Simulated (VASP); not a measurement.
Input of a VASP 6.6.1 run:

File INCAR:

```
SYSTEM = Zn
ALGO = Normal ; EDIFF = 1E-8
ENCUT = 520 ; GGA = PE
ISIF = 2 ; ISMEAR = -1
LASPH = .True. ; LCHARG = .False.
LEFG = .True. ; LREAL = .False.
LWAVE = .False. ; NBANDS = 12
NELM = 60 ; PREC = Accurate
SIGMA = 0.05
```

The input KPOINTS:

```
k-points
0
Gamma
  17 17 17
  0 0 0
```

Contents of POSCAR:

```
Zn
1.0
   -1.5663937786      1.5663937786      1.5663937786
    1.5663937786     -1.5663937786      1.5663937786
    1.5663937786      1.5663937786     -1.5663937786
Zn
1
Direct
    0.0000000000      0.0000000000      0.0000000000
```

Potentials or basis: VASP PAW PBE potentials, release 64 (Zn).

The run is started by

```console
$ cat potpaw_PBE.64/Zn/POTCAR > POTCAR
$ mpirun -np 1 vasp_std > vasp.out
```

(1) What does it give for the band gap on the k mesh?

(2) Estimate the pressure.

## Answers

(1) zero (band 6 reaches 6.72 eV, above the bottom of band 7 at 2.19 eV).

(2) 0.3 GPa.

Caveat: without QUAD_EFG the Cq values of the log hold for a quadrupole moment of 1 mb, not for the nuclei.

The VASP run behind this took 32 s (wall time) on one MPI rank of Intel Xeon Platinum 8259CL (Skylake/Cascade Lake). The host was shared with other jobs.
